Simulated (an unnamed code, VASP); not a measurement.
**HfB12 in VASP and in the unnamed code**

```xyz
13
Lattice="-3.6193 3.6193 2.1116 3.6193 -3.6193 2.1116 3.6193 3.6193 -2.1116" Properties=species:S:1:pos:R:3 pbc="T T T"
Hf    0.0000    0.0000    0.0000
B     1.8096   -1.8096    1.0558
B     1.8096    1.8096   -1.0558
B     1.8096    1.8096    1.0558
B    -1.8096    1.8096    1.0558
B     4.6949    0.0000    0.0000
B     0.0000    2.5436    0.0000
B     0.0000    4.6949    0.0000
B     2.5436    0.0000    0.0000
B     1.5475    0.0000    2.1116
B     3.6193    2.0718    0.0000
B     0.0000    1.5475    2.1116
B     2.0718    3.6193    0.0000
```

Change from the starting cell: species swapped into the ScZn12 type (I4/mmm, No. 139).

Alike in both runs: task single point; functional PBE; k mesh 6 × 6 × 6; occupations gaussian, width 0.1 eV; no spin polarisation.

|  | VASP | unnamed code |
| --- | --- | --- |
| version | VASP 6.6.1 | unnamed code |
| potentials or method | VASP PAW PBE potentials, release 64 (Hf_pv, B), cutoff 500 eV | scalar-relativistic, plane waves, PAW |
| valence electrons in the cell | 46 | 62 |

|  | VASP | unnamed code | unnamed code less VASP |
| --- | --- | --- | --- |
| gap on the k mesh at the Fermi level (eV) | none | none | - |
| rms of the force components (eV/Å) | 0.309 | 0.315 | +0.0066 |

Atom by atom the forces differ by 0.007 eV/Å (rms over components). A gap of «none» marks a metal or a gap that the smearing closes. The functional is the same, so the differences come from potentials, cutoffs and numerics. VASP's potentials hold 46 valence electrons a cell and the unnamed code's 62, so a difference there can come from the potentials and not from the codes.

Spin-orbit coupling is off throughout.

Run times:

|  | VASP | unnamed code |
| --- | --- | --- |
| wall time | not given | 8.3 s |
| run on | 1 core | 1 thread |
| processor | AMD EPYC 9R14 (Zen 4) | Intel Xeon at 2.7 GHz |
| launch command | `mpirun -np 1 vasp_std > vasp.out` | `dft run input.yaml --threads 1 --pin off --max-ram 2560MiB --backend cpu --events-out ev --progress --plain --runs-dir out` |

Each time is that of a single run on a host shared with other jobs, which can slow it. A time includes anything else that the run computed. The unnamed code was a development build. These times show the scale of the cost.
